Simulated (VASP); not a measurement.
# ZnPtC6N6 (Fm-3m) in VASP: notebook, part 2 of 2

VASP 6.6.1. The steps go on from the part before.

**5. Single point, PBE**

This run uses another cell than the first one, of 18.89 Å³/atom.

The input, INCAR:

```
SYSTEM = ZnPtC6N6
PREC = Accurate ; ENCUT = 700
EDIFF = 1E-6 ; ISMEAR = 0
SIGMA = 0.1 ; LREAL = .FALSE.
LASPH = .TRUE. ; NELM = 120
ALGO = Normal ; ISIF = 2
LWAVE = .FALSE. ; LCHARG = .FALSE.
GGA = PE ; NBANDS = 55
GGA_COMPAT = .FALSE.
```

The input, KPOINTS:

```
Automatic mesh
0
G
  4 4 4
  0 0 0
```

The input, POSCAR:

```
ZnPtC6N6
1.0
    0.0000000000      5.0945000000      5.0945000000
    5.0945000000      0.0000000000      5.0945000000
    5.0945000000      5.0945000000      0.0000000000
Zn Pt C N
1 1 6 6
Direct
    0.0000000000      0.0000000000      0.0000000000
    0.5000000000      0.5000000000      0.5000000000
    0.8118559200      0.1881440800      0.1881440800
    0.1881440800      0.8118559200      0.1881440800
    0.1881440800      0.1881440800      0.8118559200
    0.1881440800      0.8118559200      0.8118559200
    0.8118559200      0.1881440800      0.8118559200
    0.8118559200      0.8118559200      0.1881440800
    0.6970262000      0.3029738000      0.3029738000
    0.3029738000      0.6970262000      0.3029738000
    0.3029738000      0.3029738000      0.6970262000
    0.3029738000      0.6970262000      0.6970262000
    0.6970262000      0.3029738000      0.6970262000
    0.6970262000      0.6970262000      0.3029738000
```

Potentials or basis: VASP PAW PBE potentials, release 64 (Zn, Pt_sv_GW, C, N).

On the command line:

```
$ cat potpaw_PBE.64/Zn/POTCAR potpaw_PBE.64/Pt_sv_GW/POTCAR potpaw_PBE.64/C/POTCAR potpaw_PBE.64/N/POTCAR > POTCAR
$ mpirun -np 1 vasp_std > vasp.out
```

OUTCAR:

```text
SYSTEM = ZnPtC6N6
   PREC = Accurate
   ENCUT = 700
   EDIFF = 1E-6
   ISMEAR = 0
   LREAL = .FALSE.
   LASPH = .TRUE.
   NELM = 120
   ISIF = 2
   GGA = PE

 ion  position               nearest neighbor table
   1  0.000  0.000  0.000-   3 1.92   4 1.92   5 1.92   6 1.92   7 1.92   8 1.92
   2  0.500  0.500  0.500-   9 2.01  10 2.01  11 2.01  12 2.01  13 2.01  14 2.01
   3  0.812  0.188  0.188-   9 1.17   1 1.92
   4  0.188  0.812  0.188-  10 1.17   1 1.92
   5  0.188  0.188  0.812-  11 1.17   1 1.92
   6  0.188  0.812  0.812-  12 1.17   1 1.92
   7  0.812  0.188  0.812-  13 1.17   1 1.92
   8  0.812  0.812  0.188-  14 1.17   1 1.92
[... 675 lines left out ...]
  volume of cell :      264.44
      direct lattice vectors                 reciprocal lattice vectors
     0.000000000  5.094500000  5.094500000    -0.098145058  0.098145058  0.098145058
     5.094500000  0.000000000  5.094500000     0.098145058 -0.098145058  0.098145058
     5.094500000  5.094500000  0.000000000     0.098145058  0.098145058 -0.098145058

 POSITION                                       TOTAL-FORCE (eV/Angst)
 -----------------------------------------------------------------------------------
      0.00000      0.00000      0.00000         0.000000      0.000000     -0.000000
      5.09450      5.09450      5.09450         0.000000      0.000000     -0.000000
      1.91700      5.09450      5.09450         3.296066      0.000000     -0.000000
      5.09450      1.91700      5.09450         0.000000      3.296066     -0.000000
      5.09450      5.09450      1.91700         0.000000      0.000000      3.296066
      8.27200      5.09450      5.09450        -3.296066      0.000000     -0.000000
      5.09450      8.27200      5.09450         0.000000     -3.296066     -0.000000
      5.09450      5.09450      8.27200         0.000000      0.000000     -3.296066
      3.08700      5.09450      5.09450         0.422653      0.000000     -0.000000
      5.09450      3.08700      5.09450         0.000000      0.422653     -0.000000
      5.09450      5.09450      3.08700         0.000000      0.000000      0.422653
      7.10200      5.09450      5.09450        -0.422653      0.000000     -0.000000
      5.09450      7.10200      5.09450         0.000000     -0.422653     -0.000000
      5.09450      5.09450      7.10200         0.000000      0.000000     -0.422653
 -----------------------------------------------------------------------------------
    total drift:                               -0.000000     -0.000000      0.000000

  FREE ENERGIE OF THE ION-ELECTRON SYSTEM (eV)
  ---------------------------------------------------
  free  energy   TOTEN  =      -101.2588059597 eV

  energy  without entropy=     -101.2588059597  energy(sigma->0) =     -101.25880596
```

stdout:

```text
POSCAR found type information on POSCAR ZnPtC N
 POSCAR found :  4 types and      14 ions
 scaLAPACK will be used
 LDA part: xc-table for (Slater+PW92), standard interpolation
 POSCAR, INCAR and KPOINTS ok, starting setup
 FFT: planning ... GRIDC
 FFT: planning ... GRID_SOFT
 FFT: planning ... GRID
 WAVECAR not read
 entering main loop
```

It took 5.2 min on 1 thread of AMD EPYC 7R13 (Zen 3), shared host; peak memory 0.66 GiB.

Results:

| Quantity | Value |
| --- | --- |
| Free energy | -101.2588 eV |
| Pressure | 8.6 GPa |
| Largest force | 3.296 eV/Å |
| Band gap on the k mesh | 1.51 eV (least direct gap 1.55 eV) |

Forces in eV/Å, atoms in the order of the input:
```
Zn   0.000  0.000  0.000
Pt   0.000  0.000  0.000
C    3.296  0.000  0.000
C    0.000  3.296  0.000
C    0.000  0.000  3.296
C   -3.296  0.000  0.000
C    0.000 -3.296  0.000
C    0.000  0.000 -3.296
N    0.423  0.000  0.000
N    0.000  0.423  0.000
N    0.000  0.000  0.423
N   -0.423  0.000  0.000
N    0.000 -0.423  0.000
N    0.000  0.000 -0.423
```

Caveat: the cell stands under pressure; spin-orbit coupling is left out, which moves the levels of the heavy elements; forces of over 1 eV/Å act on the atoms, so gaps and moduli don't describe the material at rest.

**6. The runs side by side**

| task | potentials or basis | cell | cutoff (eV) | smearing | gap on the mesh (eV) | pressure (GPa) | largest force (eV/Å) |
| --- | --- | --- | --- | --- | --- | --- | --- |
| single point | VASP PAW PBE potentials, release 64 (Zn, Pt_sv_GW, C, N) | a = 7.602 Å, angles 60.0°, 14 atoms, atomic positions A | 700 | gaussian 0.02 eV | 2.78 | 0.3 | 0.37 |
| relaxation of cell and atoms | VASP PAW PBE potentials, release 64 (Zn, Pt, C, N) | relaxed from a = 7.600 Å, angles 60.0°, 14 atoms, atomic positions B | 600 | gaussian 0.02 eV | 2.77 | 0.0 | 0.01 |
| single point | VASP PAW PBE potentials, release 64 (Zn, Pt_sv_GW, C, N) | a = 7.600 Å, angles 60.0°, 14 atoms, atomic positions B | 700 | gaussian 0.1 eV | 2.77 | 0.3 | 0.39 |
| single point | VASP PAW PBE potentials, release 64 (Zn, Pt_sv_GW, C, N) | a = 7.205 Å, angles 60.0°, 14 atoms, atomic positions C | 700 | gaussian 0.1 eV | 1.51 | 8.6 | 3.30 |

Alike in all rows: level PBE; no spin polarisation; k mesh 4 × 4 × 4.

Caveats: spin-orbit coupling is left out, which moves the levels of the heavy elements; the cell stands under pressure (at least some runs); forces of over 1 eV/Å act on the atoms, so gaps and moduli don't describe the material at rest (at least some runs).

Absolute energies hang on the potentials; compare differences alone.
